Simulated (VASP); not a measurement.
A run of VASP 6.6.1:

The input INCAR:

```
  PREC = Accurate
  ENCUT = 500
  EDIFF = 1E-7
  ISMEAR = 0
  SIGMA = 0.1
  LREAL = F
  LASPH = T
  NELM = 120
  ALGO = Normal
  ISIF = 3
  LWAVE = F
  LCHARG = F
  GGA = PE
  IBRION = 2
  NSW = 100
  EDIFFG = -0.01
  GGA_COMPAT = F
  NELMIN = 4
```

Contents of KPOINTS:

```
regular mesh
0
Gamma
  12 12 8
```

Contents of POSCAR:

```
TaGe3Ru
1.0
    5.3604250057      0.0000000000      0.0000000000
   -2.6802125029      4.6422642301      0.0000000000
    0.0000000000      0.0000000000      4.7785661166
Ta Ge Ru
1 3 1
Direct
    0.0000000000      0.0000000000      0.5000000000
    0.5000000000      0.0000000000      0.0000000000
    0.0000000000      0.5000000000      0.0000000000
    0.5000000000      0.5000000000      0.0000000000
    0.0000000000      0.0000000000      0.0000000000
```

Potentials or basis: VASP PAW PBE potentials, release 64 (Ta_pv, Ge_d, Ru_pv).

Run with:

```bash
$ cat potpaw_PBE.64/Ta_pv/POTCAR potpaw_PBE.64/Ge_d/POTCAR potpaw_PBE.64/Ru_pv/POTCAR > POTCAR
$ mpirun -np 1 vasp_std > vasp.out
```

Hardware: 1 thread of Oxide Virtual Turin-like Processor, on a shared host.

**Question.** How long does it take, and how much memory?

**Answer.** It took 21 min on 1 thread of Oxide Virtual Turin-like Processor (shared host), peak memory 0.49 GiB. Counts: scf iterations 58, k points 95, ion steps 5.
